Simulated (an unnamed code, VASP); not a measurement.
# Two plane-wave programs on SnO

INCAR

```
SYSTEM = SnO
  PREC = Accurate
  ENCUT = 520
  EDIFF = 1E-7
  ISMEAR = 0
  SIGMA = 0.05
  LREAL = .False.
  LASPH = .True.
  NELM = 60
  ALGO = Normal
  ISIF = 2
  LWAVE = .False.
  LCHARG = .False.
  GGA = PS
  NBANDS = 50
```

KPOINTS

```
Automatic mesh
0
Gamma
  7 8 3
  0 0 0
```

POSCAR

```
SnO
1.0
    0.0000000000      0.0000000000     -3.8941645687
   -3.3156086772      0.0000000000      0.0000000000
    0.0000000000     12.4100010796      0.0000000000
Sn O
4 4
Direct
    0.4738257379      0.0000000000      0.7970395898
    0.4738257379      0.0000000000      0.3373296749
    0.9738257379      0.5000000000      0.1223802400
    0.9738257379      0.5000000000      0.5820901548
    0.2761732621      0.0000000000      0.1771522635
    0.2761732621      0.0000000000      0.6368621783
    0.7761732621      0.5000000000      0.7422675663
    0.7761732621      0.5000000000      0.2825576514
```

Input for the unnamed code:

```yaml
crystal:
  lattice:
    - [0.0, 0.0, -3.8941645687]
    - [-3.3156086772, 0.0, 0.0]
    - [0.0, 12.4100010796, 0.0]
  atoms:
    - { symbol: Sn, position: [0.4738257379, 0.0, 0.7970395898] }
    - { symbol: Sn, position: [0.4738257379, 0.0, 0.3373296749] }
    - { symbol: Sn, position: [0.9738257379, 0.5, 0.12238024] }
    - { symbol: Sn, position: [0.9738257379, 0.5, 0.5820901548] }
    - { symbol: O, position: [0.2761732621, 0.0, 0.1771522635] }
    - { symbol: O, position: [0.2761732621, 0.0, 0.6368621783] }
    - { symbol: O, position: [0.7761732621, 0.5, 0.7422675663] }
    - { symbol: O, position: [0.7761732621, 0.5, 0.2825576514] }
basis:
  ecutwfc: 420
kpoints:
  mp_grid: { grid: [7, 8, 3] }
hamiltonian:
  xc: pbesol
scf:
  occupations: { method: gaussian, width: 0.05 }
output:
  forces: true
  stress: true
  eigenvalues: true
```

Alike in both runs: task single point; functional PBEsol; k mesh 7 × 8 × 3; occupations gaussian, width 0.05 eV; no spin polarisation.

|  | VASP | unnamed code |
| --- | --- | --- |
| version | VASP 6.6.1 | unnamed code |
| potentials or method | VASP PAW PBE potentials, release 64 (Sn_d, O) | scalar-relativistic, plane waves, PAW |
| plane-wave cutoff (eV) | 520 | 420 |
| valence electrons in the cell | 80 | 80 |

VASP gave:

```
gap on the k mesh at the Fermi level (eV)                     : 1.67
least direct gap on the mesh (eV)                             : 2.06
pressure (GPa)                                                : 0.1
traceless stress, the component that is largest in VASP (GPa) : 0.40
rms of the force components (eV/Å)                            : 0.048
```

Question: What did the unnamed code give for the same quantities?

Answer: gap on the k mesh at the Fermi level (eV): 1.68; least direct gap on the mesh (eV): 2.07; pressure (GPa): -0.1; traceless stress, the component that is largest in VASP (GPa): 0.37; rms of the force components (eV/Å): 0.020.

VASP's potentials were made for PBE, not for PBEsol. Atom by atom the forces differ by 0.037 eV/Å (rms over components). The functional is the same, so the differences come from potentials, cutoffs and numerics.

Run times:

|  | unnamed code | VASP |
| --- | --- | --- |
| wall time | 27 s | not given |
| run on | 2 threads | 1 core |
| processor | Intel Xeon at 2.5 GHz (Skylake/Cascade Lake) | Intel Xeon 6975P-C (Granite Rapids) |
| launch command | `dft run input.yaml --threads 2 --pin off --max-ram 5120MiB --backend cpu --events-out ev --progress --plain --runs-dir out` | `mpirun -np 1 vasp_std > vasp.out` |

Each run was timed once on a host shared with other jobs, which can slow it. A time includes anything else that the run computed. The unnamed code was a development build. These times show the scale of the cost.
